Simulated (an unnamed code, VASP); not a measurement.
**Two plane-wave programs on BiTe**

```
Bi Te
1.0
     0.00000    3.63135    2.56736
     3.63135    0.00000    2.56736
     3.63135    3.63135    0.00000
Bi Te
1 1
Direct
  0.00000 0.00000 0.00000
  0.50000 0.50000 0.50000
```

Alike in both runs: task single point; functional r2SCAN; k mesh 14 × 14 × 14; occupations gaussian, width 0.15 eV; no spin polarisation.

```csv
,VASP,unnamed code
version,VASP 6.6.1,unnamed code
potentials or method,"VASP PAW PBE potentials, release 64 (Bi_d, Te)","scalar-relativistic, plane waves, PAW"
plane-wave cutoff (eV),520,500
valence electrons in the cell,21,31
```

```tsv
	VASP	unnamed code	unnamed code less VASP
gap on the k mesh at the Fermi level (eV)	none	none	-
pressure (GPa)	16.0	16.1	+0.12
traceless stress, the component that is largest in VASP (GPa)	33.45	33.64	+0.194
```

VASP's potentials were made for PBE, not for r2SCAN. A gap of «none» marks a metal or a gap that the smearing closes. VASP's potentials hold 21 valence electrons a cell and the unnamed code's 31, so a difference there can come from the potentials and not from the codes.

Neither program's run includes spin-orbit coupling.

How long it took:

- unnamed code: 44 s of wall time on 1 thread of an Arm Neoverse V1, started by `dft run input.yaml --threads 1 --pin off --max-ram 2560MiB --backend cpu --events-out ev --progress --plain --runs-dir out`.

Each time is that of a single run on a shared host, so it is rough. A run may also have computed things that aren't shown. The unnamed code was a development build.
